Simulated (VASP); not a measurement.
# GaGe3 (Fm-3m) in VASP: further runs

GaGe3 is run at these levels: PBE; tasks: single point, relaxation of cell and atoms.

All numbers are computed with VASP 6.6.1; they aren't measurements. Logs are shortened: lines on timing, memory, paths and dates and some standing lists are left out, and cuts for length are marked.

### 1 The cell of the first run

The structure is cubic, space group Fm-3m (No. 225). Conventional cell: a = 6.439 Å, b = 6.439 Å, c = 6.439 Å, α = 90.00°, β = 90.00°, γ = 90.00°. Within 3.7 Å of Ga (site symmetry m-3m) lie 14 Ge at 2.79 to 3.22 Å. Ge (site symmetry -43m) has 4 Ga at 2.79 Å and 10 Ge at 2.79 to 3.22 Å within 3.7 Å. Ge (site symmetry m-3m) has 8 Ge at 2.79 Å and 6 Ga at 3.22 Å within 3.7 Å.

### 2 Single point, PBE

Input file INCAR:

```
  PREC = Accurate
  ENCUT = 500
  EDIFF = 1E-6
  ISMEAR = -1
  SIGMA = 0.1
  LREAL = False
  LASPH = True
  NELM = 120
  ALGO = Normal
  ISIF = 2
  LWAVE = False
  LCHARG = False
  GGA = PE
  NBANDS = 36
  GGA_COMPAT = False
```

Input file KPOINTS:

```
regular mesh
0
Gamma
  5 5 5
```

Input file POSCAR:

```
GaGe3
1.0
    0.0000000000      3.2194465326      3.2194465326
    3.2194465326      0.0000000000      3.2194465326
    3.2194465326      3.2194465326      0.0000000000
Ga Ge
1 3
Direct
    0.0000000000      0.0000000000      0.0000000000
    0.2500000000      0.2500000000      0.2500000000
    0.7500000000      0.7500000000      0.7500000000
    0.5000000000      0.5000000000      0.5000000000
```

Potentials or basis: VASP PAW PBE potentials, release 64 (Ga_d, Ge_d).

Run with:

```console
> cat potpaw_PBE.64/Ga_d/POTCAR potpaw_PBE.64/Ge_d/POTCAR > POTCAR
> mpirun -np 1 vasp_std > vasp.out
```

OUTCAR:

```text
PREC = Accurate
   ENCUT = 500
   EDIFF = 1E-6
   ISMEAR = -1
   LREAL = False
   LASPH = True
   NELM = 120
   ISIF = 2
   GGA = PE

 ion  position               nearest neighbor table
   1  0.000  0.000  0.000-   3 2.79   3 2.79   3 2.79   2 2.79   3 2.79   2 2.79   2 2.79   2 2.79

   2  0.250  0.250  0.250-   1 2.79   1 2.79   1 2.79   1 2.79   4 2.79   4 2.79   4 2.79   4 2.79

   3  0.750  0.750  0.750-   4 2.79   4 2.79   4 2.79   1 2.79   4 2.79   1 2.79   1 2.79   1 2.79

   4  0.500  0.500  0.500-   2 2.79   2 2.79   2 2.79   2 2.79   3 2.79   3 2.79   3 2.79   3 2.79

  LATTYP: Found a face centered cubic cell.
 ALAT       =     6.4388930652

  Lattice vectors:

 A1 = (   0.0000000000,   3.2194465326,   3.2194465326)
 A2 = (   3.2194465326,   0.0000000000,   3.2194465326)
 A3 = (   3.2194465326,   3.2194465326,   0.0000000000)

Analysis of symmetry for initial positions (statically):
=====================================================================
 Subroutine PRICEL returns:
 Original cell was already a primitive cell.

 Routine SETGRP: Setting up the symmetry group for a
 face centered cubic supercell.

 Subroutine GETGRP returns: Found 48 space group operations
 (whereof 48 operations were pure point group operations)
 out of a pool of 48 trial point group operations.

The static configuration has the point symmetry O_h .

Analysis of symmetry for dynamics (positions and initial velocities):
=====================================================================
 Subroutine PRICEL returns:
 Original cell was already a primitive cell.

 Routine SETGRP: Setting up the symmetry group for a
 face centered cubic supercell.

 Subroutine GETGRP returns: Found 48 space group operations
 (whereof 48 operations were pure point group operations)
 out of a pool of 48 trial point group operations.

The dynamic configuration has the point symmetry O_h .

 Subroutine INISYM returns: Found 48 space group operations
 (whereof 48 operations are pure point group operations),
 and found     1 'primitive' translations

----------------------------------------------------------------------------------------

                                     Primitive cell

  volume of cell :      66.7381

  direct lattice vectors                    reciprocal lattice vectors
     0.000000000  3.219446533  3.219446533    -0.155306198  0.155306198  0.155306198
     3.219446533  0.000000000  3.219446533     0.155306198 -0.155306198  0.155306198
     3.219446533  3.219446533  0.000000000     0.155306198  0.155306198 -0.155306198

  length of vectors
     4.552984950  4.552984950  4.552984950     0.268998225  0.268998225  0.268998225

  position of ions in fractional coordinates (direct lattice)
     0.000000000  0.000000000  0.000000000
     0.250000000  0.250000000  0.250000000
     0.750000000  0.750000000  0.750000000
     0.500000000  0.500000000  0.500000000

  ion indices of the primitive-cell ions
   primitive index   ion index
                 1           1
                 2           2
                 3           3
                 4           4

----------------------------------------------------------------------------------------

 KPOINTS: regular mesh

Automatic generation of k-mesh.
 Grid dimensions read from file:
 generate k-points for:    5    5    5

 Generating k-lattice:

  Cartesian coordinates                     Fractional coordinates (reciprocal lattice)
    -0.031061240  0.031061240  0.031061240     0.200000000  0.000000000  0.000000000
     0.031061240 -0.031061240  0.031061240     0.000000000  0.200000000  0.000000000
     0.031061240  0.031061240 -0.031061240     0.000000000  0.000000000  0.200000000

  Length of vectors
     0.053799645  0.053799645  0.053799645

  Shift w.r.t. Gamma in fractional coordinates (k-lattice)
     0.000000000  0.000000000  0.000000000

 Subroutine IBZKPT returns following result:
 ===========================================

 Found     10 irreducible k-points:

 Following reciprocal coordinates:
            Coordinates               Weight
  0.000000  0.000000  0.000000      1.000000
  0.200000  0.000000  0.000000      8.000000
  0.400000  0.000000  0.000000      8.000000
  0.200000  0.200000  0.000000      6.000000
  0.400000  0.200000  0.000000     24.000000
 -0.400000  0.200000  0.000000     24.000000
 -0.200000  0.200000  0.000000     12.000000
  0.400000  0.400000  0.000000      6.000000
 -0.400000  0.400000  0.000000     12.000000
 -0.400000  0.400000  0.200000     24.000000
   k-points           NKPTS =     10   k-points in BZ     NKDIM =     10   number of bands    NBANDS=     36
   number of dos      NEDOS =    301   number of ions     NIONS =      4
   total plane-waves  NPLWV =  46656
   dimension x,y,z NGX =    36 NGY =   36 NGZ =   36
   dimension x,y,z NGXF=    72 NGYF=   72 NGZF=   72
   ions per type =               1   3
   NGX,Y,Z   is equivalent  to a cutoff of  13.14, 13.14, 13.14 a.u.
   NGXF,Y,Z  is equivalent  to a cutoff of  26.29, 26.29, 26.29 a.u.
 SYSTEM =  unknown system
   PREC   = accura    normal or accurate (medium, high low for compatibility)
   ISTART =      0    job   : 0-new  1-cont  2-samecut
   ICHARG =      2    charge: 1-file 2-atom 10-const
   ISPIN  =      1    spin polarized calculation?
   LNONCOLLINEAR =      F non collinear calculations
   LSORBIT =      F    spin-orbit coupling
   LASPH  =      T    aspherical Exc in radial PAW
   ENCUT  =  500.0 eV  36.75 Ry    6.06 a.u.   8.30  8.30  8.30*2*pi/ulx,y,z
   NELM   =    120;   NELMIN=  2; NELMDL= -5     # of ELM steps
   EDIFF  = 0.1E-05   stopping-criterion for ELM
   LREAL  =      F    real-space projection
   EDIFFG = 0.1E-04   stopping-criterion for IOM
   NSW    =      0    number of steps for IOM
   IBRION =     -1    ionic relax: 0-MD 1-quasi-New 2-CG
   NFREE  =      0    steps in history (QN), initial steepest desc. (CG)
   ISIF   =      2    stress and relaxation
   ISYM   =      2    0-nonsym 1-usesym 2-fastsym
   POTIM  = 0.5000    time-step for ionic-motion
   TEBEG  =    0.0;   TEEND  =   0.0 temperature during run
   PSTRESS=    0.0 pullay stress
   NELECT =      55.0000    total number of electrons
   NUPDOWN=      -1.0000    fix difference up-down
   EMIN   =  10.00;   EMAX   =-10.00  energy-range for DOS
   EFERMI =   0.00;   METHOD = LEGACY
   ISMEAR =    -1;   SIGMA  =   0.10  broadening in eV -4-tet -1-fermi 0-gaus
   EFERMI_NEDOS =   21; number of points for ismear=-14 and -15
   IALGO  =     38    algorithm
   IMIX   =      4    mixing-type and parameters
     AMIX     =   0.40;   BMIX     =  1.00
     AMIX_MAG =   1.60;   BMIX_MAG =  1.00
  volume/ion in A,a.u.               =      16.68       112.59
  Fermi-wavevector in a.u.,A,eV,Ry     =   1.534869  2.900481 32.052896  2.355821
  Thomas-Fermi vector in A             =   2.641736
   LORBIT       =      0    0 simple, 1 ext, 2 COOP (PROOUT), +10 PAW based schemes
   GGA     = PE    functional components
   LHFCALC =     F    Hartree Fock is set to
   AEXX    =    0.0000 exact exchange contribution
   IVDW    =     0    specifies the selected vdW correction
   LEPSILON=     F    determine dielectric tensor
   LRPA    =     F    only Hartree local field effects (RPA)
 non-spin polarized calculation
  energy-cutoff  :      500.00
  volume of cell :       66.74
 maximum number of plane-waves:      1708
 NGX is ok and might be reduce to    36

 number of electron      55.0000042 magnetization

 Free energy of the ion-electron system (eV)
  ---------------------------------------------------
  ext. energy  EPLUGINS =         0.00000000
  ---------------------------------------------------
  free energy    TOTEN  =       -15.12242879 eV

  energy without entropy =      -15.05929017  energy(sigma->0) =      -15.09085948

 E-fermi :   8.0857     XC(G=0): -11.8680

 val. band max:        7.9514806521   @ k =   0.2000   0.2000   0.0000
 cond. band min:       8.1465009046   @ k =   0.2000   0.0000   0.0000
 fundamental gap:      0.1950202526
 Fermi energy:         8.0856515450

 k-point     1 :       0.0000    0.0000    0.0000
  band No.  band energies     occupation
      1     -17.0160      2.00000
      2     -17.0160      2.00000
      3     -17.0123      2.00000
      4     -17.0123      2.00000
      5     -17.0123      2.00000
      6     -16.9556      2.00000
[... 28 lines left out ...]
     35      12.4841      0.00000
     36      19.2387      0.00000

 k-point     2 :       0.2000    0.0000    0.0000
  band No.  band energies     occupation
      1     -17.0199      2.00000
      2     -17.0199      2.00000
      3     -17.0172      2.00000
      4     -17.0060      2.00000
      5     -17.0060      2.00000
      6     -16.9486      2.00000
[... 28 lines left out ...]
     35      14.3161      0.00000
     36      16.2546      0.00000

 k-point     3 :       0.4000    0.0000    0.0000
  band No.  band energies     occupation
      1     -17.0301      2.00000
      2     -17.0301      2.00000
      3     -17.0128      2.00000
      4     -16.9847      2.00000
      5     -16.9847      2.00000
      6     -16.9387      2.00000
[... 28 lines left out ...]
     35      14.3183      0.00000
     36      15.7929      0.00000

 k-point     4 :       0.2000    0.2000    0.0000
  band No.  band energies     occupation
      1     -17.0258      2.00000
      2     -17.0258      2.00000
      3     -17.0056      2.00000
      4     -17.0049      2.00000
      5     -17.0043      2.00000
      6     -16.9558      2.00000
[... 28 lines left out ...]
     35      16.3572      0.00000
     36      16.8508      0.00000

 k-point     5 :       0.4000    0.2000    0.0000
  band No.  band energies     occupation
      1     -17.0327      2.00000
      2     -17.0294      2.00000
      3     -17.0090      2.00000
      4     -16.9925      2.00000
      5     -16.9875      2.00000
      6     -16.9443      2.00000
[... 28 lines left out ...]
     35      14.3367      0.00000
     36      15.4012      0.00000

 k-point     6 :      -0.4000    0.2000    0.0000
  band No.  band energies     occupation
      1     -17.0320      2.00000
      2     -17.0281      2.00000
      3     -17.0154      2.00000
      4     -16.9833      2.00000
      5     -16.9779      2.00000
      6     -16.9430      2.00000
[... 28 lines left out ...]
     35      15.1758      0.00000
     36      16.2225      0.00000

 k-point     7 :      -0.2000    0.2000    0.0000
  band No.  band energies     occupation
      1     -17.0297      2.00000
      2     -17.0235      2.00000
      3     -17.0161      2.00000
      4     -16.9949      2.00000
      5     -16.9932      2.00000
      6     -16.9465      2.00000
[... 28 lines left out ...]
     35      16.2117      0.00000
     36      16.2510      0.00000

 k-point     8 :       0.4000    0.4000    0.0000
  band No.  band energies     occupation
      1     -17.0361      2.00000
      2     -17.0361      2.00000
      3     -16.9988      2.00000
      4     -16.9984      2.00000
      5     -16.9763      2.00000
      6     -16.9420      2.00000
[... 28 lines left out ...]
     35      14.3308      0.00000
     36      14.3318      0.00000

 k-point     9 :      -0.4000    0.4000    0.0000
  band No.  band energies     occupation
      1     -17.0360      2.00000
      2     -17.0309      2.00000
      3     -17.0090      2.00000
      4     -16.9930      2.00000
      5     -16.9648      2.00000
      6     -16.9537      2.00000
[... 28 lines left out ...]
     35      15.1391      0.00000
     36      16.0806      0.00000

 k-point    10 :      -0.4000    0.4000    0.2000
  band No.  band energies     occupation
      1     -17.0333      2.00000
      2     -17.0280      2.00000
      3     -17.0144      2.00000
      4     -16.9886      2.00000
      5     -16.9752      2.00000
      6     -16.9468      2.00000
[... 28 lines left out ...]
     35      15.4373      0.00000
     36      15.8183      0.00000

------------------------ aborting loop because EDIFF is reached ----------------------------------------

  FORCE on cell =-STRESS in cart. coord.  units (eV):
  Direction    XX          YY          ZZ          XY          YZ          ZX
  --------------------------------------------------------------------------------------
  -------------------------------------------------------------------------------------
  Total        4.1618698      4.1618698      4.1618698      0.0000000      0.0000000      0.0000000
  in kB       99.9137871     99.9137871     99.9137871      0.0000000      0.0000000      0.0000000
  external PRESSURE =      99.9137871 kB  Pullay stress =       0.0000000 kB

 VOLUME and BASIS-vectors are now :
 -----------------------------------------------------------------------------
  energy-cutoff  :      500.00
  volume of cell :       66.74
      direct lattice vectors                 reciprocal lattice vectors
     0.000000000  3.219446533  3.219446533    -0.155306198  0.155306198  0.155306198
     3.219446533  0.000000000  3.219446533     0.155306198 -0.155306198  0.155306198
     3.219446533  3.219446533  0.000000000     0.155306198  0.155306198 -0.155306198

 POSITION                                       TOTAL-FORCE (eV/Angst)
 -----------------------------------------------------------------------------------
      0.00000      0.00000      0.00000        -0.000000      0.000000     -0.000000
      1.60972      1.60972      1.60972        -0.000000     -0.000000     -0.000000
      4.82917      4.82917      4.82917         0.000000      0.000000      0.000000
      3.21945      3.21945      3.21945        -0.000000      0.000000     -0.000000
 -----------------------------------------------------------------------------------
    total drift:                                0.000000      0.000000      0.000000

  FREE ENERGIE OF THE ION-ELECTRON SYSTEM (eV)
  ---------------------------------------------------
  free  energy   TOTEN  =       -15.1224287884 eV

  energy  without entropy=      -15.0592901700  energy(sigma->0) =      -15.09085948
```

Run time: 27 s. Hardware: 1 thread of Intel Xeon 8481C, shared host; peak memory 0.2 GiB.

What came out:

```yaml
Free_energy: -15.1224 eV
Pressure: 10.0 GPa
Band_gap_on_the_k_mesh: zero (an odd number of electrons rules out a gap without spin polarisation)
```

Caveat: the cell stands under pressure; an odd number of electrons without spin polarisation forces a metal; a magnetic or distorted state may lie lower.

### 3 Single point, PBE

This run uses another cell than the first one, of 18.83 Å³/atom.

Input file INCAR:

```
SYSTEM = GaGe3
PREC = Accurate
ENCUT = 500
EDIFF = 1E-6
ISMEAR = -1
SIGMA = 0.1
LREAL = .FALSE.
LASPH = .TRUE.
NELM = 120
ALGO = Normal
ISIF = 2
LWAVE = .FALSE.
LCHARG = .FALSE.
GGA = PE
NBANDS = 36
GGA_COMPAT = .FALSE.
```

Input file KPOINTS:

```
regular mesh
0
G
  5 5 5
  0 0 0
```

Input file POSCAR:

```
GaGe3
1.0
    0.0000000000      3.3520778842      3.3520778842
    3.3520778842      0.0000000000      3.3520778842
    3.3520778842      3.3520778842      0.0000000000
Ga Ge
1 3
Direct
    0.0000000000      0.0000000000      0.0000000000
    0.2500000000      0.2500000000      0.2500000000
    0.7500000000      0.7500000000      0.7500000000
    0.5000000000      0.5000000000      0.5000000000
```

Potentials or basis: VASP PAW PBE potentials, release 64 (Ga_d, Ge_d).

Run with:

```console
> cat potpaw_PBE.64/Ga_d/POTCAR potpaw_PBE.64/Ge_d/POTCAR > POTCAR
> mpirun -np 1 vasp_std > vasp.out
```

Wall time 28 s (1 thread of Intel Xeon 8481C, shared host); peak memory 0.21 GiB.

It converged, with:

```
Free energy            : -15.3618 eV
Pressure               : -0.2 GPa
Band gap on the k mesh : zero (an odd number of electrons rules out a gap without spin polarisation)
```

Levels at points of the mesh, in eV from the Fermi level:
```
           k point  band 24  band 25  band 26  band 27  band 28  band 29  band 30  band 31  band 32  band 33
(0.00, 0.00, 0.00)    -1.95    -1.95    -1.95    -1.66    -1.66    -1.66    -1.32    -0.07    -0.07    -0.07
```

Caveat: an odd number of electrons without spin polarisation forces a metal; a magnetic or distorted state may lie lower.

(Continued in part 2 of 2.)

The gap in the log of VASP goes by the Fermi energy; the results here count the filled bands.